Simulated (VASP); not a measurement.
# SbP (F-43m) in VASP: further runs

Runs on SbP. Level: PBE. Tasks: vibrations by perturbation theory, elastic constants.

Everything below comes from runs of VASP 6.6.1. Logs are shortened: lines on timing, memory, paths and dates and some standing lists are left out, and cuts for length are marked.

**1. The cell of the first run**

It takes space group F-43m (No. 216, cubic). The conventional cell has a = 5.907 Å, b = 5.907 Å, c = 5.907 Å, α = 90.00°, β = 90.00°, γ = 90.00°. Within 3.4 Å of Sb (site symmetry -43m) lie 4 P at 2.56 Å. Within 3.4 Å of P (site symmetry -43m) lie 4 Sb at 2.56 Å.

**2. Vibrations by perturbation theory, PBE**

INCAR reads:

```
SYSTEM = SbP
PREC = Accurate
ENCUT = 520
EDIFF = 1E-8
ISMEAR = -1
SIGMA = 0.15
LREAL = .FALSE.
LASPH = .TRUE.
NELM = 100
ALGO = Normal
ISIF = 2
LWAVE = .FALSE.
LCHARG = .FALSE.
GGA = PE
NBANDS = 12
IBRION = 8
NSW = 1
```

KPOINTS reads:

```
Automatic mesh
0
G
  12 12 12
  0 0 0
```

POSCAR reads:

```
SbP
1.0
    0.0000000000      2.9536000000      2.9536000000
    2.9536000000      0.0000000000      2.9536000000
    2.9536000000      2.9536000000      0.0000000000
Sb P
1 1
Direct
    0.0000000000      0.0000000000      0.0000000000
    0.2500000000      0.2500000000      0.2500000000
```

Potentials or basis: VASP PAW PBE potentials, release 64 (Sb, P).

Command:

```
cat potpaw_PBE.64/Sb/POTCAR potpaw_PBE.64/P/POTCAR > POTCAR
mpirun -np 1 vasp_std > vasp.out
```

OUTCAR:

```text
SYSTEM = SbP
   PREC = Accurate
   ENCUT = 520
   EDIFF = 1E-8
   ISMEAR = -1
   LREAL = .FALSE.
   LASPH = .TRUE.
   NELM = 100
   ISIF = 2
   GGA = PE
   IBRION = 8
   NSW = 1

 ion  position               nearest neighbor table
   1  0.000  0.000  0.000-   2 2.56   2 2.56   2 2.56   2 2.56
   2  0.250  0.250  0.250-   1 2.56   1 2.56   1 2.56   1 2.56

  LATTYP: Found a face centered cubic cell.
 ALAT       =     5.9072000000

  Lattice vectors:

 A1 = (   0.0000000000,   2.9536000000,   2.9536000000)
 A2 = (   2.9536000000,   0.0000000000,   2.9536000000)
 A3 = (   2.9536000000,   2.9536000000,   0.0000000000)

Analysis of symmetry for initial positions (statically):
=====================================================================
 Subroutine PRICEL returns:
 Original cell was already a primitive cell.

 Routine SETGRP: Setting up the symmetry group for a
 face centered cubic supercell.

 Subroutine GETGRP returns: Found 24 space group operations
 (whereof 24 operations were pure point group operations)
 out of a pool of 48 trial point group operations.

The static configuration has the point symmetry T_d .

Analysis of symmetry for dynamics (positions and initial velocities):
=====================================================================
 Subroutine PRICEL returns:
 Original cell was already a primitive cell.

 Routine SETGRP: Setting up the symmetry group for a
 face centered cubic supercell.

 Subroutine GETGRP returns: Found 24 space group operations
 (whereof 24 operations were pure point group operations)
 out of a pool of 48 trial point group operations.

The dynamic configuration has the point symmetry T_d .

 Subroutine INISYM returns: Found 24 space group operations
 (whereof 24 operations are pure point group operations),
 and found     1 'primitive' translations

----------------------------------------------------------------------------------------

                                     Primitive cell

  volume of cell :      51.5330

  direct lattice vectors                    reciprocal lattice vectors
     0.000000000  2.953600000  2.953600000    -0.169284940  0.169284940  0.169284940
     2.953600000  0.000000000  2.953600000     0.169284940 -0.169284940  0.169284940
     2.953600000  2.953600000  0.000000000     0.169284940  0.169284940 -0.169284940

  length of vectors
     4.177021178  4.177021178  4.177021178     0.293210118  0.293210118  0.293210118

  position of ions in fractional coordinates (direct lattice)
     0.000000000  0.000000000  0.000000000
     0.250000000  0.250000000  0.250000000

  ion indices of the primitive-cell ions
   primitive index   ion index
                 1           1
                 2           2

----------------------------------------------------------------------------------------

 KPOINTS: Automatic mesh

Automatic generation of k-mesh.
 Grid dimensions read from file:
 generate k-points for:   12   12   12

 Generating k-lattice:

  Cartesian coordinates                     Fractional coordinates (reciprocal lattice)
    -0.014107078  0.014107078  0.014107078     0.083333333  0.000000000  0.000000000
     0.014107078 -0.014107078  0.014107078     0.000000000  0.083333333  0.000000000
     0.014107078  0.014107078 -0.014107078     0.000000000  0.000000000  0.083333333

  Length of vectors
     0.024434176  0.024434176  0.024434176

  Shift w.r.t. Gamma in fractional coordinates (k-lattice)
     0.000000000  0.000000000  0.000000000

 Subroutine IBZKPT returns following result:
 ===========================================

 Found     72 irreducible k-points:

 Following reciprocal coordinates:
            Coordinates               Weight
  0.000000  0.000000  0.000000      1.000000
  0.083333  0.000000  0.000000      8.000000
  0.166667  0.000000  0.000000      8.000000
  0.250000  0.000000  0.000000      8.000000
  0.333333  0.000000  0.000000      8.000000
  0.416667  0.000000  0.000000      8.000000
[... 16 lines left out ...]
  0.500000  0.166667  0.000000     24.000000
 -0.416667  0.166667  0.000000     24.000000
 [... further k-points ...]
   k-points           NKPTS =     72   k-points in BZ     NKDIM =     72   number of bands    NBANDS=     12
   number of dos      NEDOS =    301   number of ions     NIONS =      2
   total plane-waves  NPLWV =  32768
   dimension x,y,z NGX =    32 NGY =   32 NGZ =   32
   dimension x,y,z NGXF=    64 NGYF=   64 NGZF=   64
   ions per type =               1   1
   NGX,Y,Z   is equivalent  to a cutoff of  12.74, 12.74, 12.74 a.u.
   NGXF,Y,Z  is equivalent  to a cutoff of  25.47, 25.47, 25.47 a.u.
 SYSTEM =  SbP
   PREC   = accura    normal or accurate (medium, high low for compatibility)
   ISTART =      0    job   : 0-new  1-cont  2-samecut
   ICHARG =      2    charge: 1-file 2-atom 10-const
   ISPIN  =      1    spin polarized calculation?
   LNONCOLLINEAR =      F non collinear calculations
   LSORBIT =      F    spin-orbit coupling
   LASPH  =      T    aspherical Exc in radial PAW
   ENCUT  =  520.0 eV  38.22 Ry    6.18 a.u.   7.77  7.77  7.77*2*pi/ulx,y,z
   NELM   =    100;   NELMIN=  2; NELMDL= -5     # of ELM steps
   EDIFF  = 0.1E-07   stopping-criterion for ELM
   LREAL  =      F    real-space projection
   EDIFFG = 0.1E-06   stopping-criterion for IOM
   NSW    =      1    number of steps for IOM
   IBRION =      8    ionic relax: 0-MD 1-quasi-New 2-CG
   NFREE  =      0    steps in history (QN), initial steepest desc. (CG)
   ISIF   =      2    stress and relaxation
   ISYM   =      2    0-nonsym 1-usesym 2-fastsym
   POTIM  = 0.5000    time-step for ionic-motion
   TEBEG  =    0.0;   TEEND  =   0.0 temperature during run
   PSTRESS=    0.0 pullay stress
   NELECT =      10.0000    total number of electrons
   NUPDOWN=      -1.0000    fix difference up-down
   EMIN   =  10.00;   EMAX   =-10.00  energy-range for DOS
   EFERMI =   0.00;   METHOD = LEGACY
   ISMEAR =    -1;   SIGMA  =   0.15  broadening in eV -4-tet -1-fermi 0-gaus
   EFERMI_NEDOS =   21; number of points for ismear=-14 and -15
   IALGO  =     38    algorithm
   IMIX   =      4    mixing-type and parameters
     AMIX     =   0.40;   BMIX     =  1.00
     AMIX_MAG =   1.60;   BMIX_MAG =  1.00
  volume/ion in A,a.u.               =      25.77       173.88
  Fermi-wavevector in a.u.,A,eV,Ry     =   0.947792  1.791068 12.222252  0.898310
  Thomas-Fermi vector in A             =   2.075919
   LORBIT       =      0    0 simple, 1 ext, 2 COOP (PROOUT), +10 PAW based schemes
   GGA     = PE    functional components
   LHFCALC =     F    Hartree Fock is set to
   AEXX    =    0.0000 exact exchange contribution
   IVDW    =     0    specifies the selected vdW correction
   LEPSILON=     F    determine dielectric tensor
   LRPA    =     F    only Hartree local field effects (RPA)
 non-spin polarized calculation
  energy-cutoff  :      520.00
  volume of cell :       51.53
 maximum number of plane-waves:      1411
   NGX = 15   NGY = 15   NGZ = 15

--------------------------------------- Ionic step        1  -------------------------------------------

 number of electron      10.0000000 magnetization

 Free energy of the ion-electron system (eV)
  ---------------------------------------------------
  ext. energy  EPLUGINS =         0.00000000
  ---------------------------------------------------
  free energy    TOTEN  =        -8.31839702 eV

  energy without entropy =       -8.24316321  energy(sigma->0) =       -8.28078011

 E-fermi :   6.7438     XC(G=0):  -9.3465

 val. band max:        6.6715870543   @ k =   0.3333   0.2500   0.0000
 cond. band min:       6.8336056263   @ k =   0.2500   0.1667   0.0833
 fundamental gap:      0.1620185720
 Fermi energy:         6.7438208714

 k-point     1 :       0.0000    0.0000    0.0000
  band No.  band energies     occupation
      1      -7.4912      2.00000
      2       2.9138      2.00000
      3       4.0381      2.00000
      4       4.0381      2.00000
      5       4.0381      2.00000
      6       7.0770      0.19573
      7       7.0770      0.19573
      8       7.0770      0.19573
      9      11.6641      0.00000
     10      13.4263      0.00000
     11      13.4263      0.00000
     12      15.4432      0.00000
[... 331 lines left out ...]
 k-point    24 :      -0.4167    0.1667    0.0000
  band No.  band energies     occupation
      1      -5.5911      2.00000
      2      -2.7119      2.00000
      3       1.5778      2.00000
      4       2.7326      2.00000
      5       5.7633      1.99711
      6       8.2398      0.00009
      7       8.9584      0.00000
      8      10.9057      0.00000
      9      12.8494      0.00000
     10      13.6077      0.00000
     11      14.8039      0.00000
     12      15.9171      0.00000

 [... further k-points ...]

------------------------ aborting loop because EDIFF is reached ----------------------------------------

  FORCE on cell =-STRESS in cart. coord.  units (eV):
  Direction    XX          YY          ZZ          XY          YZ          ZX
  --------------------------------------------------------------------------------------
  -------------------------------------------------------------------------------------
  Total        3.8205571      3.8205571      3.8205571     -0.0000000     -0.0000000     -0.0000000
  in kB      118.7824414    118.7824414    118.7824414     -0.0000000     -0.0000000     -0.0000000
  external PRESSURE =     118.7824414 kB  Pullay stress =       0.0000000 kB

 VOLUME and BASIS-vectors are now :
 -----------------------------------------------------------------------------
  energy-cutoff  :      520.00
  volume of cell :       51.53
      direct lattice vectors                 reciprocal lattice vectors
     0.000000000  2.953600000  2.953600000    -0.169284940  0.169284940  0.169284940
     2.953600000  0.000000000  2.953600000     0.169284940 -0.169284940  0.169284940
     2.953600000  2.953600000  0.000000000     0.169284940  0.169284940 -0.169284940

 POSITION                                       TOTAL-FORCE (eV/Angst)
 -----------------------------------------------------------------------------------
      0.00000      0.00000      0.00000        -0.000000     -0.000000     -0.000000
      1.47680      1.47680      1.47680         0.000000      0.000000      0.000000
 -----------------------------------------------------------------------------------
    total drift:                                0.000000      0.000000      0.000000

  FREE ENERGIE OF THE ION-ELECTRON SYSTEM (eV)
  ---------------------------------------------------
  free  energy   TOTEN  =        -8.3183970189 eV

  energy  without entropy=       -8.2431632082  energy(sigma->0) =       -8.28078011

[... ionic steps 2 to 3 ...]

--------------------------------------- Ionic step        4  -------------------------------------------

------------------------ aborting loop because EDIFF is reached ----------------------------------------

[... ionic steps 5 to 6 ...]

--------------------------------------- Ionic step        7  -------------------------------------------

 Free energy of the ion-electron system (eV)
  ---------------------------------------------------
  ---------------------------------------------------
  free energy    TOTEN  =        -0.04809802 eV

  energy without entropy =       -0.04809802

------------------------ aborting loop because EDIFF is reached ----------------------------------------

 INTERNAL STRAIN TENSOR  FOR ION    2  DIRECTION 1   (eV/Angst):
 -----------------------------------------------------------------------------
    -0.00937  0.00000  0.00000
     0.00000 -0.01395-10.11363
     0.00000-10.11363 -0.01395

 INTERNAL STRAIN TENSOR FOR ION    2 for displacements in x,y,z  (eV/Angst):
          X           Y           Z          XY          YZ          ZX
  --------------------------------------------------------------------------------
  x    -0.00000    -0.00000    -0.00000     0.00000   -10.11363     0.00000
  y    -0.00000    -0.00000    -0.00000     0.00000     0.00000   -10.11363
  z    -0.00000    -0.00000    -0.00000   -10.11363     0.00000     0.00000

 SECOND DERIVATIVES (NOT SYMMETRIZED)
 ------------------------------------
               1X          1Y          1Z          2X          2Y          2Z
  1X    -6.834077    0.000000    0.000000    6.834077    0.000000    0.000000
  1Y     0.000000   -6.834077    0.000000    0.000000    6.834077    0.000000
  1Z     0.000000    0.000000   -6.834077    0.000000    0.000000    6.834077
  2X     6.830288    0.000000    0.000000   -6.830288    0.000000    0.000000
  2Y     0.000000    6.830288    0.000000    0.000000   -6.830288    0.000000
  2Z     0.000000    0.000000    6.830288    0.000000    0.000000   -6.830288

 Eigenvectors and eigenvalues of the dynamical matrix
 ----------------------------------------------------

   1 f  =    8.222714 THz    51.664835 2PiTHz  274.280212 cm-1    34.006397 meV
             X         Y         Z           dx          dy          dz
      0.000000  0.000000  0.000000     0.000000    0.000000   -0.450444
      1.476800  1.476800  1.476800     0.000000    0.000000    0.892805
[... 21 lines left out ...]
   6 f/i=    0.000917 THz     0.005762 2PiTHz    0.030591 cm-1     0.003793 meV
             X         Y         Z           dx          dy          dz
      0.000000  0.000000  0.000000    -0.028523    0.874079    0.179645
      1.476800  1.476800  1.476800    -0.014391    0.440997    0.090636

--------------------------------------------------------------------------------------------------------

 ELASTIC MODULI CONTR FROM IONIC RELAXATION (kBar)
 Direction    XX          YY          ZZ          XY          YZ          ZX
 --------------------------------------------------------------------------------
 XX          -0.0000     -0.0000     -0.0000     -0.0000     -0.0000     -0.0000
 YY          -0.0000     -0.0000     -0.0000     -0.0000     -0.0000      0.0000
 ZZ          -0.0000     -0.0000     -0.0000      0.0000     -0.0000     -0.0000
 XY          -0.0000     -0.0000      0.0000   -467.7753      0.0000      0.0000
 YZ          -0.0000     -0.0000     -0.0000      0.0000   -467.7753      0.0000
 ZX          -0.0000      0.0000     -0.0000      0.0000      0.0000   -467.7753
 --------------------------------------------------------------------------------
```

Wall time 10 min (1 thread of Oxide Virtual Turin-like, shared host); peak memory 0.46 GiB.

Results:

```
Highest phonon frequency at Γ : 274 cm⁻¹
```

Phonon frequencies in cm⁻¹ (negative: imaginary):
| q point | frequencies |
| --- | --- |
| (0.000, 0.000, 0.000) | 0 0 0 274 274 274 |

Caveat: the cell stands under pressure or tension, which shifts response properties; spin-orbit coupling is left out, which moves the levels of the heavy elements.

**3. Vibrations by perturbation theory, PBE**

This run uses another cell than the first one, of 32.11 Å³/atom.

Edit INCAR of step 2 so:

```diff
@@ -8,3 +8,3 @@
 LASPH = .TRUE.
-NELM = 100
+NELM = 60
 ALGO = Normal
```

KPOINTS reads:

```
regular mesh
0
G
  12 12 12
  0 0 0
```

POSCAR reads:

```
SbP
1.0
    0.0000000000      3.1786000000      3.1786000000
    3.1786000000      0.0000000000      3.1786000000
    3.1786000000      3.1786000000      0.0000000000
Sb P
1 1
Direct
    0.0000000000      0.0000000000      0.0000000000
    0.2500000000      0.2500000000      0.2500000000
```

Potentials or basis: VASP PAW PBE potentials, release 64 (Sb, P).

Command:

```
cat potpaw_PBE.64/Sb/POTCAR potpaw_PBE.64/P/POTCAR > POTCAR
mpirun -np 1 vasp_std > vasp.out
```

OUTCAR:

```text
SYSTEM = SbP
   PREC = Accurate
   ENCUT = 520
   EDIFF = 1E-8
   ISMEAR = -1
   LREAL = .FALSE.
   LASPH = .TRUE.
   NELM = 60
   ISIF = 2
   GGA = PE
   IBRION = 8
   NSW = 1

 ion  position               nearest neighbor table
   1  0.000  0.000  0.000-   2 2.75   2 2.75   2 2.75   2 2.75
   2  0.250  0.250  0.250-   1 2.75   1 2.75   1 2.75   1 2.75

  LATTYP: Found a face centered cubic cell.
 ALAT       =     6.3572000000

  Lattice vectors:

[... 615 lines left out ...]
               1X          1Y          1Z          2X          2Y          2Z
  1X    -3.720496    0.000000    0.000000    3.720496    0.000000    0.000000
  1Y     0.000000   -3.720496    0.000000    0.000000    3.720496    0.000000
  1Z     0.000000    0.000000   -3.720496    0.000000    0.000000    3.720496
  2X     3.717996    0.000000    0.000000   -3.717996    0.000000    0.000000
  2Y     0.000000    3.717996    0.000000    0.000000   -3.717996    0.000000
  2Z     0.000000    0.000000    3.717996    0.000000    0.000000   -3.717996

 Eigenvectors and eigenvalues of the dynamical matrix
 ----------------------------------------------------

   1 f  =    6.066739 THz    38.118446 2PiTHz  202.364636 cm-1    25.090006 meV
             X         Y         Z           dx          dy          dz
      0.000000  0.000000  0.000000    -0.450465   -0.000000    0.000000
      1.589300  1.589300  1.589300     0.892794    0.000000   -0.000000
[... 21 lines left out ...]
   6 f/i=    0.000820 THz     0.005151 2PiTHz    0.027344 cm-1     0.003390 meV
             X         Y         Z           dx          dy          dz
      0.000000  0.000000  0.000000     0.177089    0.867156   -0.117308
      1.589300  1.589300  1.589300     0.089351    0.437529   -0.059189

--------------------------------------------------------------------------------------------------------

 ELASTIC MODULI CONTR FROM IONIC RELAXATION (kBar)
 Direction    XX          YY          ZZ          XY          YZ          ZX
 --------------------------------------------------------------------------------
 XX          -0.0000      0.0000      0.0000     -0.0000      0.0000     -0.0000
 YY           0.0000     -0.0000      0.0000      0.0000     -0.0000      0.0000
 ZZ           0.0000      0.0000     -0.0000      0.0000      0.0000      0.0000
 XY          -0.0000      0.0000      0.0000   -111.7073      0.0000      0.0000
 YZ           0.0000     -0.0000      0.0000      0.0000   -111.7073      0.0000
 ZX          -0.0000      0.0000      0.0000      0.0000      0.0000   -111.7073
 --------------------------------------------------------------------------------
```

It took 14 min on 1 thread of Oxide Virtual Turin-like, shared host; peak memory 0.57 GiB.

What came out:

- Highest phonon frequency at Γ: 202 cm⁻¹

Phonon frequencies in cm⁻¹ (negative: imaginary):
| q point | frequencies |
| --- | --- |
| (0.000, 0.000, 0.000) | 0 0 0 202 202 202 |

Caveat: spin-orbit coupling is left out, which moves the levels of the heavy elements.

[end of part 1 of 2]
